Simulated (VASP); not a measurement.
# TcN2 (Fm-3m) in VASP: notebook

The runs below take TcN2 through single point, with PBEsol.

All numbers are computed with VASP 6.6.1; they aren't measurements. Logs are shortened: lines on timing, memory, paths and dates and some standing lists are left out, and cuts for length are marked.

**1. The cell of the first run**

It takes space group Fm-3m (No. 225, cubic). The conventional cell has a = 4.889 Å, b = 4.889 Å, c = 4.889 Å, α = 90.00°, β = 90.00°, γ = 90.00°. Within 2.8 Å of Tc (site symmetry m-3m) lie 8 N at 2.12 Å. N (site symmetry -43m) has 4 Tc at 2.12 Å and 6 N at 2.44 Å within 2.8 Å.

**2. Single point, PBEsol**

Input file INCAR:

```
SYSTEM = TcN2
PREC = Accurate
ENCUT = 600
EDIFF = 1E-6
ISMEAR = -1
SIGMA = 0.1
LREAL = .False.
LASPH = .True.
NELM = 120
ALGO = Normal
ISIF = 2
LWAVE = .False.
LCHARG = .True.
GGA = PS
LELF = .True.
LVHAR = .True.
NBANDS = 18
GGA_COMPAT = .False.
```

Input file KPOINTS:

```
regular mesh
0
Gamma
  8 8 8
  0 0 0
```

Input file POSCAR:

```
TcN2
1.0
    0.0000000000      2.4445500000      2.4445500000
    2.4445500000      0.0000000000      2.4445500000
    2.4445500000      2.4445500000      0.0000000000
Tc N
1 2
Direct
    0.0000000000      0.0000000000      0.0000000000
    0.7500000000      0.7500000000      0.7500000000
    0.2500000000      0.2500000000      0.2500000000
```

Potentials or basis: VASP PAW PBE potentials, release 64 (Tc_pv, N).

The run is started by

```console
> cat potpaw_PBE.64/Tc_pv/POTCAR potpaw_PBE.64/N/POTCAR > POTCAR
> mpirun -np 1 vasp_std > vasp.out
```

OUTCAR:

```text
SYSTEM = TcN2
   PREC = Accurate
   ENCUT = 600
   EDIFF = 1E-6
   ISMEAR = -1
   LREAL = .False.
   LASPH = .True.
   NELM = 120
   ISIF = 2
   GGA = PS

 ion  position               nearest neighbor table
   1  0.000  0.000  0.000-   2 2.12   2 2.12   2 2.12   2 2.12   3 2.12   3 2.12   3 2.12   3 2.12

   2  0.750  0.750  0.750-   1 2.12   1 2.12   1 2.12   1 2.12
   3  0.250  0.250  0.250-   1 2.12   1 2.12   1 2.12   1 2.12

  LATTYP: Found a face centered cubic cell.
 ALAT       =     4.8891000000

  Lattice vectors:

 A1 = (   0.0000000000,   2.4445500000,   2.4445500000)
 A2 = (   2.4445500000,   0.0000000000,   2.4445500000)
 A3 = (   2.4445500000,   2.4445500000,   0.0000000000)

Analysis of symmetry for initial positions (statically):
=====================================================================
 Subroutine PRICEL returns:
 Original cell was already a primitive cell.

 Routine SETGRP: Setting up the symmetry group for a
 face centered cubic supercell.

 Subroutine GETGRP returns: Found 48 space group operations
 (whereof 48 operations were pure point group operations)
 out of a pool of 48 trial point group operations.

The static configuration has the point symmetry O_h .

Analysis of symmetry for dynamics (positions and initial velocities):
=====================================================================
 Subroutine PRICEL returns:
 Original cell was already a primitive cell.

 Routine SETGRP: Setting up the symmetry group for a
 face centered cubic supercell.

 Subroutine GETGRP returns: Found 48 space group operations
 (whereof 48 operations were pure point group operations)
 out of a pool of 48 trial point group operations.

The dynamic configuration has the point symmetry O_h .

 Subroutine INISYM returns: Found 48 space group operations
 (whereof 48 operations are pure point group operations),
 and found     1 'primitive' translations

----------------------------------------------------------------------------------------

                                     Primitive cell

  volume of cell :      29.2164

  direct lattice vectors                    reciprocal lattice vectors
     0.000000000  2.444550000  2.444550000    -0.204536622  0.204536622  0.204536622
     2.444550000  0.000000000  2.444550000     0.204536622 -0.204536622  0.204536622
     2.444550000  2.444550000  0.000000000     0.204536622  0.204536622 -0.204536622

  length of vectors
     3.457115764  3.457115764  3.457115764     0.354267822  0.354267822  0.354267822

  position of ions in fractional coordinates (direct lattice)
     0.000000000  0.000000000  0.000000000
     0.750000000  0.750000000  0.750000000
     0.250000000  0.250000000  0.250000000

  ion indices of the primitive-cell ions
   primitive index   ion index
                 1           1
                 2           2
                 3           3

----------------------------------------------------------------------------------------

 KPOINTS: regular mesh

Automatic generation of k-mesh.
 Grid dimensions read from file:
 generate k-points for:    8    8    8

 Generating k-lattice:

  Cartesian coordinates                     Fractional coordinates (reciprocal lattice)
    -0.025567078  0.025567078  0.025567078     0.125000000  0.000000000  0.000000000
     0.025567078 -0.025567078  0.025567078     0.000000000  0.125000000  0.000000000
     0.025567078  0.025567078 -0.025567078     0.000000000  0.000000000  0.125000000

  Length of vectors
     0.044283478  0.044283478  0.044283478

  Shift w.r.t. Gamma in fractional coordinates (k-lattice)
     0.000000000  0.000000000  0.000000000

 Subroutine IBZKPT returns following result:
 ===========================================

 Found     29 irreducible k-points:

 Following reciprocal coordinates:
            Coordinates               Weight
  0.000000  0.000000  0.000000      1.000000
  0.125000  0.000000  0.000000      8.000000
  0.250000  0.000000  0.000000      8.000000
  0.375000  0.000000  0.000000      8.000000
  0.500000  0.000000  0.000000      4.000000
  0.125000  0.125000  0.000000      6.000000
[... 16 lines left out ...]
  0.500000  0.250000  0.125000     48.000000
 -0.375000  0.250000  0.125000     24.000000
 [... further k-points ...]
   k-points           NKPTS =     29   k-points in BZ     NKDIM =     29   number of bands    NBANDS=     18
   number of dos      NEDOS =    301   number of ions     NIONS =      3
   total plane-waves  NPLWV =  21952
   dimension x,y,z NGX =    28 NGY =   28 NGZ =   28
   dimension x,y,z NGXF=    56 NGYF=   56 NGZF=   56
   ions per type =               1   2
   NGX,Y,Z   is equivalent  to a cutoff of  13.46, 13.46, 13.46 a.u.
   NGXF,Y,Z  is equivalent  to a cutoff of  26.93, 26.93, 26.93 a.u.
 SYSTEM =  TcN2
   PREC   = accura    normal or accurate (medium, high low for compatibility)
   ISTART =      0    job   : 0-new  1-cont  2-samecut
   ICHARG =      2    charge: 1-file 2-atom 10-const
   ISPIN  =      1    spin polarized calculation?
   LNONCOLLINEAR =      F non collinear calculations
   LSORBIT =      F    spin-orbit coupling
   LASPH  =      T    aspherical Exc in radial PAW
   ENCUT  =  600.0 eV  44.10 Ry    6.64 a.u.   6.90  6.90  6.90*2*pi/ulx,y,z
   NELM   =    120;   NELMIN=  2; NELMDL= -5     # of ELM steps
   EDIFF  = 0.1E-05   stopping-criterion for ELM
   LREAL  =      F    real-space projection
[... 7 lines left out ...]
   TEBEG  =    0.0;   TEEND  =   0.0 temperature during run
   PSTRESS=    0.0 pullay stress
   NELECT =      23.0000    total number of electrons
   NUPDOWN=      -1.0000    fix difference up-down
   EMIN   =  10.00;   EMAX   =-10.00  energy-range for DOS
   EFERMI =   0.00;   METHOD = LEGACY
   ISMEAR =    -1;   SIGMA  =   0.10  broadening in eV -4-tet -1-fermi 0-gaus
   EFERMI_NEDOS =   21; number of points for ismear=-14 and -15
   IALGO  =     38    algorithm
   IMIX   =      4    mixing-type and parameters
     AMIX     =   0.40;   BMIX     =  1.00
     AMIX_MAG =   1.60;   BMIX_MAG =  1.00
  volume/ion in A,a.u.               =       9.74        65.72
  Fermi-wavevector in a.u.,A,eV,Ry     =   1.511617  2.856542 31.089134  2.284987
  Thomas-Fermi vector in A             =   2.621651
   LORBIT       =      0    0 simple, 1 ext, 2 COOP (PROOUT), +10 PAW based schemes
   GGA     = PS    functional components
   LHFCALC =     F    Hartree Fock is set to
   AEXX    =    0.0000 exact exchange contribution
   IVDW    =     0    specifies the selected vdW correction
   LEPSILON=     F    determine dielectric tensor
   LRPA    =     F    only Hartree local field effects (RPA)
 non-spin polarized calculation
  energy-cutoff  :      600.00
  volume of cell :       29.22
 maximum number of plane-waves:       992
   NGX = 13   NGY = 13   NGZ = 13

 number of electron      23.0000001 magnetization

 Free energy of the ion-electron system (eV)
  ---------------------------------------------------
  ext. energy  EPLUGINS =         0.00000000
  ---------------------------------------------------
  free energy    TOTEN  =       -26.55777535 eV

  energy without entropy =      -26.46953290  energy(sigma->0) =      -26.51365412

 E-fermi :   8.8055     XC(G=0): -13.0143

 val. band max:        8.7512482619   @ k =  -0.2500   0.5000   0.2500
 cond. band min:       8.8100676774   @ k =  -0.3750   0.3750   0.1250
 fundamental gap:      0.0588194154
 Fermi energy:         8.8054866647

 k-point     1 :       0.0000    0.0000    0.0000
  band No.  band energies     occupation
      1     -30.7424      2.00000
      2     -30.7424      2.00000
      3     -30.7424      2.00000
      4      -8.1625      2.00000
      5      -2.2985      2.00000
      6       1.7478      2.00000
[... 10 lines left out ...]
     17      17.6859      0.00000
     18      21.1375      0.00000

 k-point     2 :       0.1250    0.0000    0.0000
  band No.  band energies     occupation
      1     -30.7677      2.00000
      2     -30.7461      2.00000
      3     -30.7461      2.00000
      4      -7.9253      2.00000
      5      -2.8806      2.00000
      6       1.9142      2.00000
[... 10 lines left out ...]
     17      18.1404      0.00000
     18      21.4288      0.00000

 k-point     3 :       0.2500    0.0000    0.0000
  band No.  band energies     occupation
      1     -30.8280      2.00000
      2     -30.7548      2.00000
      3     -30.7548      2.00000
      4      -7.2990      2.00000
      5      -3.8426      2.00000
      6       2.3197      2.00000
[... 10 lines left out ...]
     17      18.9936      0.00000
     18      21.9441      0.00000

 k-point     4 :       0.3750    0.0000    0.0000
  band No.  band energies     occupation
      1     -30.8875      2.00000
      2     -30.7636      2.00000
      3     -30.7636      2.00000
      4      -6.5545      2.00000
      5      -4.5742      2.00000
      6       2.6936      2.00000
[... 375 lines left out ...]
      4      -6.7634      2.00000
      5      -4.3379      2.00000
      6       2.3715      2.00000
[... 10 lines left out ...]
     17      19.0708      0.00000
     18      22.2545      0.00000

 k-point    23 :       0.5000    0.2500    0.1250
  band No.  band energies     occupation
      1     -30.8764      2.00000
      2     -30.8055      2.00000
      3     -30.7753      2.00000
      4      -6.0802      2.00000
      5      -4.8259      2.00000
      6       2.3596      2.00000
[... 10 lines left out ...]
     17      19.4500      0.00000
     18      22.9773      0.00000

 k-point    24 :      -0.3750    0.2500    0.1250
  band No.  band energies     occupation
      1     -30.8896      2.00000
      2     -30.8126      2.00000
      3     -30.7804      2.00000
      4      -5.7253      2.00000
      5      -5.0453      2.00000
      6       2.3266      2.00000
[... 10 lines left out ...]
     17      19.4224      0.00000
     18      23.3019      0.00000

 [... further k-points ...]

------------------------ aborting loop because EDIFF is reached ----------------------------------------

  FORCE on cell =-STRESS in cart. coord.  units (eV):
  Direction    XX          YY          ZZ          XY          YZ          ZX
  --------------------------------------------------------------------------------------
  -------------------------------------------------------------------------------------
  Total       -2.6723400     -2.6723400     -2.6723400     -0.0000000     -0.0000000      0.0000000
  in kB     -146.5465246   -146.5465246   -146.5465246     -0.0000000     -0.0000000      0.0000000
  external PRESSURE =    -146.5465246 kB  Pullay stress =       0.0000000 kB

 VOLUME and BASIS-vectors are now :
 -----------------------------------------------------------------------------
  energy-cutoff  :      600.00
  volume of cell :       29.22
      direct lattice vectors                 reciprocal lattice vectors
     0.000000000  2.444550000  2.444550000    -0.204536622  0.204536622  0.204536622
     2.444550000  0.000000000  2.444550000     0.204536622 -0.204536622  0.204536622
     2.444550000  2.444550000  0.000000000     0.204536622  0.204536622 -0.204536622

 POSITION                                       TOTAL-FORCE (eV/Angst)
 -----------------------------------------------------------------------------------
      0.00000      0.00000      0.00000         0.000000     -0.000000     -0.000000
      3.66683      3.66683      3.66683        -0.000000     -0.000000     -0.000000
      1.22228      1.22228      1.22228         0.000000      0.000000      0.000000
 -----------------------------------------------------------------------------------
    total drift:                               -0.000000     -0.000000      0.000000

  FREE ENERGIE OF THE ION-ELECTRON SYSTEM (eV)
  ---------------------------------------------------
  free  energy   TOTEN  =       -26.5577753486 eV

  energy  without entropy=      -26.4695328985  energy(sigma->0) =      -26.51365412
```

Wall time 28 s (1 thread of Intel Xeon 8481C, shared host); peak memory 0.17 GiB.

What came out:

```yaml
Free_energy: -26.5578 eV
Pressure: -14.7 GPa
Band_gap_on_the_k_mesh: zero (an odd number of electrons rules out a gap without spin polarisation)
```

Levels at points of the mesh, in eV from the Fermi level:
```tsv
k point	band 9	band 10	band 11	band 12	band 13	band 14
(0.00, 0.00, 0.00)	-1.17	-1.17	0.17	0.17	0.17	6.13
(0.50, 0.00, 0.00)	-2.56	-1.90	-1.90	-0.68	-0.68	2.53
(0.50, 0.50, 0.00)	-2.94	-2.94	-0.23	0.25	1.28	2.70
```

Caveat: the cell stands under tension; the PAW data sets were made with another functional, which shifts forces and pressure a little; an odd number of electrons without spin polarisation forces a metal; a magnetic or distorted state may lie lower.

**3. Single point, PBEsol**

Input file INCAR:

```
ALGO = Normal
EDIFF = 1E-6
ENCUT = 600
GGA = PS
GGA_COMPAT = F
ISIF = 2
ISMEAR = -1
LASPH = T
LCHARG = F
LREAL = F
LWAVE = F
NBANDS = 18
NELM = 120
PREC = Accurate
SIGMA = 0.1
```

Input file KPOINTS:

```
k-points
0
Gamma
  8 8 8
```

POSCAR is that of step 2.

Potentials or basis: VASP PAW PBE potentials, release 64 (Tc_pv, N).

The run is started by

```console
> cat potpaw_PBE.64/Tc_pv/POTCAR potpaw_PBE.64/N/POTCAR > POTCAR
> mpirun -np 1 vasp_std > vasp.out
```

OUTCAR:

```text
EDIFF = 1E-6
   ENCUT = 600
   GGA = PS
   ISIF = 2
   ISMEAR = -1
   LASPH = T
   LREAL = F
   NELM = 120
   PREC = Accurate

 ion  position               nearest neighbor table
   1  0.000  0.000  0.000-   2 2.12   2 2.12   2 2.12   2 2.12   3 2.12   3 2.12   3 2.12   3 2.12

   2  0.750  0.750  0.750-   1 2.12   1 2.12   1 2.12   1 2.12
   3  0.250  0.250  0.250-   1 2.12   1 2.12   1 2.12   1 2.12

  LATTYP: Found a face centered cubic cell.
 ALAT       =     4.8891000000

  Lattice vectors:

 A1 = (   0.0000000000,   2.4445500000,   2.4445500000)
 A2 = (   2.4445500000,   0.0000000000,   2.4445500000)
 A3 = (   2.4445500000,   2.4445500000,   0.0000000000)

Analysis of symmetry for initial positions (statically):
=====================================================================
 Subroutine PRICEL returns:
 Original cell was already a primitive cell.

 Routine SETGRP: Setting up the symmetry group for a
 face centered cubic supercell.

 Subroutine GETGRP returns: Found 48 space group operations
[... 162 lines left out ...]
  free energy    TOTEN  =       -26.55777535 eV

  energy without entropy =      -26.46953290  energy(sigma->0) =      -26.51365412

 E-fermi :   8.8055     XC(G=0): -13.0143

 val. band max:        8.7512482619   @ k =  -0.2500   0.5000   0.2500
 cond. band min:       8.8100676774   @ k =  -0.3750   0.3750   0.1250
 fundamental gap:      0.0588194154
 Fermi energy:         8.8054866647

 k-point     1 :       0.0000    0.0000    0.0000
  band No.  band energies     occupation
      1     -30.7424      2.00000
      2     -30.7424      2.00000
      3     -30.7424      2.00000
      4      -8.1625      2.00000
      5      -2.2985      2.00000
      6       1.7478      2.00000
[... 481 lines left out ...]
      5      -5.0453      2.00000
      6       2.3266      2.00000
[... 10 lines left out ...]
     17      19.4224      0.00000
     18      23.3019      0.00000

 [... further k-points ...]

------------------------ aborting loop because EDIFF is reached ----------------------------------------

  FORCE on cell =-STRESS in cart. coord.  units (eV):
  Direction    XX          YY          ZZ          XY          YZ          ZX
  --------------------------------------------------------------------------------------
  -------------------------------------------------------------------------------------
  Total       -2.6723400     -2.6723400     -2.6723400     -0.0000000     -0.0000000      0.0000000
  in kB     -146.5465246   -146.5465246   -146.5465246     -0.0000000     -0.0000000      0.0000000
  external PRESSURE =    -146.5465246 kB  Pullay stress =       0.0000000 kB

 VOLUME and BASIS-vectors are now :
 -----------------------------------------------------------------------------
  energy-cutoff  :      600.00
  volume of cell :       29.22
      direct lattice vectors                 reciprocal lattice vectors
     0.000000000  2.444550000  2.444550000    -0.204536622  0.204536622  0.204536622
     2.444550000  0.000000000  2.444550000     0.204536622 -0.204536622  0.204536622
     2.444550000  2.444550000  0.000000000     0.204536622  0.204536622 -0.204536622

 POSITION                                       TOTAL-FORCE (eV/Angst)
 -----------------------------------------------------------------------------------
      0.00000      0.00000      0.00000         0.000000     -0.000000     -0.000000
      3.66683      3.66683      3.66683        -0.000000     -0.000000     -0.000000
      1.22228      1.22228      1.22228         0.000000      0.000000      0.000000
 -----------------------------------------------------------------------------------
    total drift:                               -0.000000     -0.000000      0.000000

  FREE ENERGIE OF THE ION-ELECTRON SYSTEM (eV)
  ---------------------------------------------------
  free  energy   TOTEN  =       -26.5577753486 eV

  energy  without entropy=      -26.4695328985  energy(sigma->0) =      -26.51365412
```

OSZICAR:

```text
N       E                     dE             d eps       ncg     rms          rms(c)
DAV:   1     0.223600096900E+03    0.22360E+03   -0.14409E+04  1044   0.141E+03
DAV:   2    -0.242875581809E+02   -0.24789E+03   -0.24184E+03  1246   0.403E+02
DAV:   3    -0.337718201347E+02   -0.94843E+01   -0.94007E+01  1152   0.859E+01
DAV:   4    -0.338506706271E+02   -0.78850E-01   -0.78815E-01  1168   0.851E+00
DAV:   5    -0.338512108122E+02   -0.54019E-03   -0.54017E-03  1118   0.680E-01    0.298E+01
DAV:   6    -0.333136473946E+02    0.53756E+00   -0.13371E+02  1080   0.611E+01    0.203E+01
DAV:   7    -0.266669216063E+02    0.66467E+01   -0.34784E+01  1058   0.416E+01    0.821E+00
DAV:   8    -0.265698320984E+02    0.97090E-01   -0.13963E+00  1068   0.856E+00    0.379E+00
DAV:   9    -0.265612142315E+02    0.86179E-02   -0.62975E-02  1168   0.222E+00    0.521E-01
DAV:  10    -0.265584305155E+02    0.27837E-02   -0.51556E-03  1082   0.627E-01    0.242E-01
DAV:  11    -0.265578183131E+02    0.61220E-03   -0.20847E-03  1166   0.391E-01    0.673E-02
DAV:  12    -0.265577817934E+02    0.36520E-04   -0.21596E-04  1118   0.882E-02    0.494E-02
DAV:  13    -0.265577780573E+02    0.37361E-05   -0.56717E-05  1070   0.532E-02    0.144E-02
DAV:  14    -0.265577753305E+02    0.27267E-05   -0.15000E-05  1064   0.248E-02    0.278E-03
DAV:  15    -0.265577753486E+02   -0.18073E-07   -0.17468E-07   544   0.361E-03
   1 F= -.26557775E+02 E0= -.26513654E+02  d E =-.882425E-01
```

Wall time 22 s (1 thread of Intel Xeon 8481C, shared host); peak memory 0.17 GiB.

What came out:

```yaml
Free_energy: -26.5578 eV
Pressure: -14.7 GPa
Band_gap_on_the_k_mesh: zero (an odd number of electrons rules out a gap without spin polarisation)
```

Caveat: the cell stands under tension; the PAW data sets were made with another functional, which shifts forces and pressure a little; an odd number of electrons without spin polarisation forces a metal; a magnetic or distorted state may lie lower.

The gap in the log of VASP goes by the Fermi energy; the results here count the filled bands.